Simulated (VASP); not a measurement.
# MgO in VASP: further runs

Runs on MgO. Level: PBE+D3(BJ). Tasks: single point.

Everything below comes from runs of VASP 6.6.1. Logs are shortened: lines on timing, memory, paths and dates and some standing lists are left out, and cuts for length are marked.

## Step 1: The cell of the first run

The cell holds a slab with vacuum, 2 atoms: a = 3.299 Å, b = 3.299 Å, c = 28.000 Å, α = 90.00°, β = 90.00°, γ = 120.00°.

## Step 2: Single point, PBE+D3(BJ)

File INCAR:

```
SYSTEM = MgO
ALGO = Normal
DIPOL = 0.5 0.5 0.500
EDIFF = 1E-6
ENCUT = 520
GGA = PE
GGA_COMPAT = .False.
IDIPOL = 3
ISIF = 2
ISMEAR = 0
IVDW = 12
LASPH = .True.
LCHARG = .True.
LDIPOL = .True.
LELF = .True.
LREAL = .False.
LVACPOTAV = .True.
LVHAR = .True.
LWAVE = .False.
NBANDS = 11
NELM = 120
NELMDL = -8
PREC = Accurate
SIGMA = 0.02
```

File KPOINTS:

```
k-points
0
Gamma
  9 9 1
  0 0 0
```

File POSCAR:

```
MgO
1.0
    3.2990000000      0.0000000000      0.0000000000
   -1.6495000000      2.8570178071      0.0000000000
    0.0000000000      0.0000000000     28.0000000000
Mg O
1 1
Direct
    0.3333333333      0.6666666667      0.5051071429
    0.6666666667      0.3333333333      0.4948928571
```

Potentials or basis: VASP PAW PBE potentials, release 64 (Mg, O).

Launch:

```console
> cat potpaw_PBE.64/Mg/POTCAR potpaw_PBE.64/O/POTCAR > POTCAR
> mpirun -np 1 vasp_std > vasp.out
```

OUTCAR:

```text
SYSTEM = MgO
   EDIFF = 1E-6
   ENCUT = 520
   GGA = PE
   ISIF = 2
   ISMEAR = 0
   IVDW = 12
   LASPH = .True.
   LREAL = .False.
   NELM = 120
   NELMDL = -8
   PREC = Accurate
 IVDW          = 12

 ion  position               nearest neighbor table
   1  0.333  0.667  0.505-   2 1.93   2 1.93   2 1.93
   2  0.667  0.333  0.495-   1 1.93   1 1.93   1 1.93

  LATTYP: Found a hexagonal cell.
 ALAT       =     3.2990000000
 C/A-ratio  =     8.4874204304

  Lattice vectors:

 A1 = (   3.2990000000,   0.0000000000,   0.0000000000)
 A2 = (  -1.6495000000,   2.8570178071,   0.0000000000)
 A3 = (   0.0000000000,   0.0000000000,  28.0000000000)

Analysis of symmetry for initial positions (statically):
=====================================================================
 Subroutine PRICEL returns:
 Original cell was already a primitive cell.

 Routine SETGRP: Setting up the symmetry group for a
 hexagonal supercell.

 Subroutine GETGRP returns: Found  6 space group operations
 (whereof  6 operations were pure point group operations)
 out of a pool of 24 trial point group operations.

The static configuration has the point symmetry C_3v.

Analysis of symmetry for dynamics (positions and initial velocities):
=====================================================================
 Subroutine PRICEL returns:
 Original cell was already a primitive cell.

 Routine SETGRP: Setting up the symmetry group for a
 hexagonal supercell.

 Subroutine GETGRP returns: Found  6 space group operations
 (whereof  6 operations were pure point group operations)
 out of a pool of 24 trial point group operations.

The dynamic configuration has the point symmetry C_3v.

 Subroutine INISYM returns: Found  6 space group operations
 (whereof  6 operations are pure point group operations),
 and found     1 'primitive' translations

----------------------------------------------------------------------------------------

                                     Primitive cell

  volume of cell :     263.9084

  direct lattice vectors                    reciprocal lattice vectors
     3.299000000  0.000000000  0.000000000     0.303122158  0.175007660  0.000000000
    -1.649500000  2.857017807  0.000000000     0.000000000  0.350015319  0.000000000
     0.000000000  0.000000000 28.000000000     0.000000000  0.000000000  0.035714286

  length of vectors
     3.299000000  3.299000000 28.000000000     0.350015319  0.350015319  0.035714286

  position of ions in fractional coordinates (direct lattice)
     0.333333333  0.666666667  0.505107143
     0.666666667  0.333333333  0.494892857

  ion indices of the primitive-cell ions
   primitive index   ion index
                 1           1
                 2           2

----------------------------------------------------------------------------------------

 KPOINTS: k-points

Automatic generation of k-mesh.
 Grid dimensions read from file:
 generate k-points for:    9    9    1

 Generating k-lattice:

  Cartesian coordinates                     Fractional coordinates (reciprocal lattice)
     0.033680240  0.019445296  0.000000000     0.111111111  0.000000000  0.000000000
     0.000000000  0.038890591  0.000000000     0.000000000  0.111111111  0.000000000
     0.000000000  0.000000000  0.035714286     0.000000000  0.000000000  1.000000000

  Length of vectors
     0.038890591  0.038890591  0.035714286

  Shift w.r.t. Gamma in fractional coordinates (k-lattice)
     0.000000000  0.000000000  0.000000000

 Subroutine IBZKPT returns following result:
 ===========================================

 Found     12 irreducible k-points:

 Following reciprocal coordinates:
            Coordinates               Weight
  0.000000  0.000000  0.000000      1.000000
  0.111111 -0.000000  0.000000      6.000000
  0.222222 -0.000000  0.000000      6.000000
  0.333333 -0.000000  0.000000      6.000000
  0.444444 -0.000000  0.000000      6.000000
  0.111111  0.111111  0.000000      6.000000
  0.222222  0.111111  0.000000     12.000000
  0.333333  0.111111  0.000000     12.000000
  0.444444  0.111111  0.000000      6.000000
  0.222222  0.222222  0.000000      6.000000
  0.333333  0.222222  0.000000     12.000000
  0.333333  0.333333  0.000000      2.000000
   k-points           NKPTS =     12   k-points in BZ     NKDIM =     12   number of bands    NBANDS=     11
   number of dos      NEDOS =    301   number of ions     NIONS =      2
   total plane-waves  NPLWV = 164640
   dimension x,y,z NGX =    28 NGY =   28 NGZ =  210
   dimension x,y,z NGXF=    56 NGYF=   56 NGZF=  420
   ions per type =               1   1
   NGX,Y,Z   is equivalent  to a cutoff of  14.11, 14.11, 12.47 a.u.
   NGXF,Y,Z  is equivalent  to a cutoff of  28.22, 28.22, 24.94 a.u.
 SYSTEM =  MgO
   PREC   = accura    normal or accurate (medium, high low for compatibility)
   ISTART =      0    job   : 0-new  1-cont  2-samecut
   ICHARG =      2    charge: 1-file 2-atom 10-const
   ISPIN  =      1    spin polarized calculation?
   LNONCOLLINEAR =      F non collinear calculations
   LSORBIT =      F    spin-orbit coupling
   LASPH  =      T    aspherical Exc in radial PAW
   ENCUT  =  520.0 eV  38.22 Ry    6.18 a.u.   6.13  6.13 52.06*2*pi/ulx,y,z
   NELM   =    120;   NELMIN=  2; NELMDL= -8     # of ELM steps
   EDIFF  = 0.1E-05   stopping-criterion for ELM
   LREAL  =      F    real-space projection
   EDIFFG = 0.1E-04   stopping-criterion for IOM
   NSW    =      0    number of steps for IOM
   IBRION =     -1    ionic relax: 0-MD 1-quasi-New 2-CG
   NFREE  =      0    steps in history (QN), initial steepest desc. (CG)
   ISIF   =      2    stress and relaxation
   ISYM   =      2    0-nonsym 1-usesym 2-fastsym
   POTIM  = 0.5000    time-step for ionic-motion
   TEBEG  =    0.0;   TEEND  =   0.0 temperature during run
   PSTRESS=    0.0 pullay stress
   NELECT =       8.0000    total number of electrons
   NUPDOWN=      -1.0000    fix difference up-down
   EMIN   =  10.00;   EMAX   =-10.00  energy-range for DOS
   EFERMI =   0.00;   METHOD = LEGACY
   ISMEAR =     0;   SIGMA  =   0.02  broadening in eV -4-tet -1-fermi 0-gaus
   EFERMI_NEDOS =   21; number of points for ismear=-14 and -15
   IALGO  =     38    algorithm
   IMIX   =      4    mixing-type and parameters
     AMIX     =   0.40;   BMIX     =  1.00
     AMIX_MAG =   1.60;   BMIX_MAG =  1.00
  volume/ion in A,a.u.               =     131.95       890.47
  Fermi-wavevector in a.u.,A,eV,Ry     =   0.510451  0.964612  3.545132  0.260560
  Thomas-Fermi vector in A             =   1.523459
   LORBIT       =      0    0 simple, 1 ext, 2 COOP (PROOUT), +10 PAW based schemes
   GGA     = PE    functional components
   LHFCALC =     F    Hartree Fock is set to
   AEXX    =    0.0000 exact exchange contribution
   IVDW    =    12    specifies the selected vdW correction
   LEPSILON=     F    determine dielectric tensor
   LRPA    =     F    only Hartree local field effects (RPA)
 non-spin polarized calculation
 Gauss-broadening in eV      SIGMA  =   0.02
  energy-cutoff  :      520.00
  volume of cell :      263.91
 maximum number of plane-waves:      7144
 NGX is ok and might be reduce to    28
   NGX = 13   NGY = 13   NGZ =105

 number of electron       7.9999998 magnetization

 dipolmoment           0.000000      0.000000     -0.134943 electrons x Angstroem

 Free energy of the ion-electron system (eV)
  ---------------------------------------------------
  ext. energy  EPLUGINS =         0.00000000
  ---------------------------------------------------
  free energy    TOTEN  =       -10.78011919 eV

  energy without entropy =      -10.78011919  energy(sigma->0) =      -10.78011919

 E-fermi :  -4.8821     XC(G=0):  -1.3780

 val. band max:       -5.0417772978   @ k =   0.3333   0.3333   0.0000
 cond. band min:      -2.3761980000   @ k =   0.0000   0.0000   0.0000
 fundamental gap:      2.6655792977
 Fermi energy:        -4.8821151007

 k-point     1 :       0.0000    0.0000    0.0000
  band No.  band energies     occupation
      1     -20.3341      2.00000
      2      -6.1104      2.00000
      3      -5.2595      2.00000
      4      -5.2595      2.00000
      5      -2.3762      0.00000
      6      -0.6300      0.00000
      7      -0.1570      0.00000
      8       0.6387      0.00000
      9       1.3354      0.00000
     10       2.0781      0.00000
     11       2.1409      0.00000

 k-point     2 :       0.1111   -0.0000    0.0000
  band No.  band energies     occupation
      1     -20.2894      2.00000
      2      -6.0358      2.00000
      3      -5.5609      2.00000
      4      -5.2904      2.00000
      5      -2.0964      0.00000
      6      -0.3869      0.00000
      7       0.0956      0.00000
      8       0.8883      0.00000
      9       1.5307      0.00000
     10       2.3187      0.00000
     11       2.3576      0.00000

 k-point     3 :       0.2222   -0.0000    0.0000
  band No.  band energies     occupation
      1     -20.1742      2.00000
      2      -6.2998      2.00000
      3      -5.6990      2.00000
      4      -5.3667      2.00000
      5      -1.4181      0.00000
      6       0.3139      0.00000
      7       0.8174      0.00000
      8       1.6031      0.00000
      9       2.1014      0.00000
     10       2.9819      0.00000
     11       3.0451      0.00000

 k-point     4 :       0.3333   -0.0000    0.0000
  band No.  band energies     occupation
      1     -20.0391      2.00000
      2      -6.8824      2.00000
      3      -5.4509      2.00000
      4      -5.4040      2.00000
      5      -0.4586      0.00000
      6       1.4469      0.00000
      7       1.9583      0.00000
      8       2.6395      0.00000
      9       3.0128      0.00000
     10       4.0093      0.00000
     11       4.1593      0.00000

 k-point     5 :       0.4444   -0.0000    0.0000
  band No.  band energies     occupation
      1     -19.9485      2.00000
      2      -7.2248      2.00000
      3      -5.5044      2.00000
      4      -5.1849      2.00000
      5       0.7418      0.00000
      6       2.3827      0.00000
      7       3.0104      0.00000
      8       3.4996      0.00000
      9       4.1524      0.00000
     10       4.4713      0.00000
     11       4.9924      0.00000

 k-point     6 :       0.1111    0.1111    0.0000
  band No.  band energies     occupation
      1     -20.2095      2.00000
      2      -6.1238      2.00000
      3      -5.7491      2.00000
      4      -5.3721      2.00000
      5      -1.6269      0.00000
      6       0.0837      0.00000
      7       0.5823      0.00000
      8       1.3721      0.00000
      9       1.9143      0.00000
     10       2.7676      0.00000
     11       2.8136      0.00000

 k-point     7 :       0.2222    0.1111    0.0000
  band No.  band energies     occupation
      1     -20.0840      2.00000
      2      -6.6308      2.00000
      3      -5.5234      2.00000
      4      -5.5012      2.00000
      5      -0.8206      0.00000
      6       0.9980      0.00000
      7       1.5113      0.00000
      8       2.2771      0.00000
      9       2.6612      0.00000
     10       3.6218      0.00000
     11       3.7348      0.00000

 k-point     8 :       0.3333    0.1111    0.0000
  band No.  band energies     occupation
      1     -19.9706      2.00000
      2      -7.0365      2.00000
      3      -5.6483      2.00000
      4      -5.2404      2.00000
      5       0.2674      0.00000
      6       2.3422      0.00000
      7       2.8488      0.00000
      8       3.1033      0.00000
      9       3.7499      0.00000
     10       4.0928      0.00000
     11       4.9133      0.00000

 k-point     9 :       0.4444    0.1111    0.0000
  band No.  band energies     occupation
      1     -19.9249      2.00000
      2      -7.1851      2.00000
      3      -5.6996      2.00000
      4      -5.1285      2.00000
      5       1.3281      0.00000
      6       2.0950      0.00000
      7       4.0648      0.00000
      8       4.1299      0.00000
      9       4.5012      0.00000
     10       4.6197      0.00000
     11       4.7168      0.00000

 k-point    10 :       0.2222    0.2222    0.0000
  band No.  band energies     occupation
      1     -19.9797      2.00000
      2      -6.8650      2.00000
      3      -5.8266      2.00000
      4      -5.2641      2.00000
      5       0.1111      0.00000
      6       2.1233      0.00000
      7       2.6371      0.00000
      8       3.2882      0.00000
      9       3.6259      0.00000
     10       4.4287      0.00000
     11       4.6886      0.00000

 k-point    11 :       0.3333    0.2222    0.0000
  band No.  band energies     occupation
      1     -19.9106      2.00000
      2      -6.9421      2.00000
      3      -6.0951      2.00000
      4      -5.0976      2.00000
      5       1.3047      0.00000
      6       2.9958      0.00000
      7       3.6788      0.00000
      8       4.1559      0.00000
      9       4.5304      0.00000
     10       4.9220      0.00000
     11       5.3881      0.00000

 k-point    12 :       0.3333    0.3333    0.0000
  band No.  band energies     occupation
      1     -19.8869      2.00000
      2      -6.6407      2.00000
      3      -6.5431      2.00000
      4      -5.0418      2.00000
      5       2.2479      0.00000
      6       2.6632      0.00000
      7       4.0232      0.00000
      8       5.3314      0.00000
      9       5.3632      0.00000
     10       5.4739      0.00000
     11       5.6011      0.00000

------------------------ aborting loop because EDIFF is reached ----------------------------------------

 Edisp (eV)   -0.15968

 E8    (eV) :    -0.0666

  FORCE on cell =-STRESS in cart. coord.  units (eV):
  Direction    XX          YY          ZZ          XY          YZ          ZX
  --------------------------------------------------------------------------------------
  -------------------------------------------------------------------------------------
  Total      -0.46176    -0.46176    -0.41795     0.00000     0.00000     0.00000
  in kB      -2.80333    -2.80333    -2.53738     0.00000     0.00000     0.00000
  external pressure =       -2.71 kB  Pullay stress =        0.00 kB

 VOLUME and BASIS-vectors are now :
 -----------------------------------------------------------------------------
  energy-cutoff  :      520.00
  volume of cell :      263.91
      direct lattice vectors                 reciprocal lattice vectors
     3.299000000  0.000000000  0.000000000     0.303122158  0.175007660  0.000000000
    -1.649500000  2.857017807  0.000000000     0.000000000  0.350015319  0.000000000
     0.000000000  0.000000000 28.000000000     0.000000000  0.000000000  0.035714286

 POSITION                                       TOTAL-FORCE (eV/Angst)
 -----------------------------------------------------------------------------------
     -0.00000      1.90468     14.14300         0.000000      0.000000     -1.407037
      1.64950      0.95234     13.85700        -0.000000     -0.000000      1.407037
 -----------------------------------------------------------------------------------
    total drift:                                0.000000     -0.000000     -0.000361

  FREE ENERGIE OF THE ION-ELECTRON SYSTEM (eV)
  ---------------------------------------------------
  free  energy   TOTEN  =       -10.9397997134 eV

  energy  without entropy=      -10.9397997134  energy(sigma->0) =      -10.93979971

 vacuum level on the upper side and lower side of the slab        -0.695         1.896
```

Run time: 2.6 min. Hardware: 1 thread of Intel Xeon 8259CL, shared host; peak memory 0.43 GiB.

What came out:

| Quantity | Value |
| --- | --- |
| Free energy | -10.9398 eV |
| Largest force | 1.407 eV/Å |
| Band gap on the k mesh | 2.67 eV (least direct gap 2.88 eV) |
| Dispersion energy per atom | -0.080 eV |

Forces on the atoms (eV/Å):
```
Mg   0.000  0.000 -1.407
O    0.000  0.000  1.407
```

## Step 3: Single point, PBE+D3(BJ)

File INCAR:

```
  ALGO = Normal
  DIPOL = 0.5 0.5 0.500
  EDIFF = 1E-6
  ENCUT = 520
  GGA = PE
  GGA_COMPAT = False
  IDIPOL = 3
  ISIF = 2
  ISMEAR = 0
  IVDW = 12
  LASPH = True
  LCHARG = False
  LDIPOL = True
  LREAL = False
  LWAVE = False
  NBANDS = 11
  NELM = 120
  NELMDL = -8
  PREC = Accurate
  SIGMA = 0.02
```

File KPOINTS:

```
k-points
0
Gamma
  9 9 1
```

File POSCAR:

```
MgO
1.0
    3.2990000000      0.0000000000      0.0000000000
   -1.6495000000      2.8570178071      0.0000000000
    0.0000000000      0.0000000000     28.0000000000
Mg O
1 1
Direct
    0.3333333333      0.6666666667      0.5101964286
    0.6666666667      0.3333333333      0.4898035714
```

Potentials or basis: VASP PAW PBE potentials, release 64 (Mg, O).

Launch:

```console
> cat potpaw_PBE.64/Mg/POTCAR potpaw_PBE.64/O/POTCAR > POTCAR
> mpirun -np 1 vasp_std > vasp.out
```

It took 2.7 min on 1 thread of Intel Xeon 8259CL, shared host; peak memory 0.43 GiB.

The run converged. Its results:

* Free energy: -10.3448 eV
* Largest force: 2.758 eV/Å
* Band gap on the k mesh: 1.67 eV
* Dispersion energy per atom: -0.079 eV

Forces on the atoms (eV/Å):
```
Mg   0.000  0.000 -2.758
O    0.000  0.000  2.758
```

Levels at points of the mesh, in eV from the valence-band top:
```csv
k point,band 1,band 2,band 3,band 4,band 5,band 6,band 7,band 8
"(0.00, 0.00, 0.00)",-15.23,-1.48,0.00,0.00,1.67,3.62,4.17,5.14
```

(Part 1 of 2 ends here.)
